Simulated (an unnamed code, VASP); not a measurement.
# TaN: VASP beside the unnamed code

INCAR

```
SYSTEM = TaN
  PREC = Accurate
  ENCUT = 600
  EDIFF = 1E-6
  ISMEAR = 0
  SIGMA = 0.15
  LREAL = .False.
  LASPH = .True.
  NELM = 120
  ALGO = Normal
  ISIF = 2
  LWAVE = .False.
  LCHARG = .False.
  GGA = PS
  NBANDS = 15
  GGA_COMPAT = .False.
```

KPOINTS

```
Automatic mesh
0
Gamma
  18 18 18
  0 0 0
```

POSCAR

```
TaN
1.0
    0.0000000000      2.1790000000      2.1790000000
    2.1790000000      0.0000000000      2.1790000000
    2.1790000000      2.1790000000      0.0000000000
Ta N
1 1
Direct
    0.5000000000      0.5000000000      0.5000000000
   -0.1548875631      0.0516291877     -0.0516291877
```

Input for the unnamed code:

```yaml
crystal:
  lattice:
    - [0.0, 2.179, 2.179]
    - [2.179, 0.0, 2.179]
    - [2.179, 2.179, 0.0]
  atoms:
    - { symbol: Ta, position: [0.5, 0.5, 0.5] }
    - { symbol: "N", position: [-0.1548875631, 0.0516291877, -0.0516291877] }
basis:
  ecutwfc: 420
kpoints:
  mp_grid: { grid: [18, 18, 18] }
hamiltonian:
  xc: pbesol
scf:
  occupations: { method: gaussian, width: 0.15 }
output:
  forces: true
  stress: true
  eigenvalues: true
```

Alike in both runs: task single point; functional PBEsol; k mesh 18 × 18 × 18; occupations gaussian, width 0.15 eV; no spin polarisation.

|  | VASP | unnamed code |
| --- | --- | --- |
| version | VASP 6.6.1 | unnamed code |
| potentials or method | VASP PAW PBE potentials, release 64 (Ta_pv, N) | scalar-relativistic, plane waves, PAW |
| plane-wave cutoff (eV) | 600 | 420 |
| valence electrons in the cell | 16 | 18 |

|  | VASP | unnamed code | unnamed code less VASP |
| --- | --- | --- | --- |
| gap on the k mesh at the Fermi level (eV) | none | none | - |
| rms of the force components (eV/Å) | 5.341 | 5.200 | -0.1407 |

VASP's potentials were made for PBE, not for PBEsol. Atom by atom the forces differ by 0.143 eV/Å (rms over components). A gap of «none» marks a metal or a gap that the smearing closes. VASP's potentials hold 16 valence electrons a cell and the unnamed code's 18, so a difference there can come from the potentials and not from the codes.

Spin-orbit coupling is off throughout.

How long it took:

|  | VASP | unnamed code |
| --- | --- | --- |
| wall time | not given | 24 s |
| run on | 1 core | 1 thread |
| processor | virtual AMD Turin | Intel Xeon Platinum 8488C (Sapphire Rapids) |
| launch command | `mpirun -np 1 vasp_std > vasp.out` | `dft run input.yaml --threads 1 --pin off --max-ram 2560MiB --backend cpu --events-out ev --progress --plain --runs-dir out` |

Each time is that of a single run on a host shared with other jobs, which can slow it. A time includes anything else that the run computed. The unnamed code was a development build. These times show the scale of the cost.
